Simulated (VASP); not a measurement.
A run of VASP 6.6.1:

File INCAR:

```
SYSTEM = RbBr
ALGO = Normal ; EDIFF = 1E-6
ENCUT = 520 ; GGA = PE
ISIF = 2 ; ISMEAR = -1
LASPH = .True. ; LCHARG = .False.
LREAL = .False. ; LWAVE = .False.
NBANDS = 24 ; NELM = 60
PREC = Accurate ; SIGMA = 0.08
```

The input KPOINTS:

```
k-points
0
Gamma
  3 5 5
  0 0 0
```

Contents of POSCAR:

```
RbBr
1.0
    0.0000000000      6.8540000000      6.8540000000
    3.4270000000      0.0000000000      3.4270000000
    3.4270000000      3.4270000000      0.0000000000
Rb Br
2 2
Direct
   -0.0003168223     -0.0019531660     -0.0081314561
    0.5069557922     -0.0019786986      0.0030968777
    0.2497049898      0.5056615115      0.4947651007
    0.7457850890      0.5000402685      0.5089390137
```

Potentials or basis: VASP PAW PBE potentials, release 64 (Rb_sv, Br).

Launch:

```bash
$ cat potpaw_PBE.64/Rb_sv/POTCAR potpaw_PBE.64/Br/POTCAR > POTCAR
$ mpirun -np 1 vasp_std > vasp.out
```

Hardware: 1 thread of AMD EPYC 7R13 Processor (Zen 3), on a shared host.

Problem. Estimate the wall time of this run.

Solution. Run time: 110 s on 1 thread of AMD EPYC 7R13 Processor (Zen 3) (shared host), peak memory 0.32 GiB. Counts: scf iterations 13, k points 38.
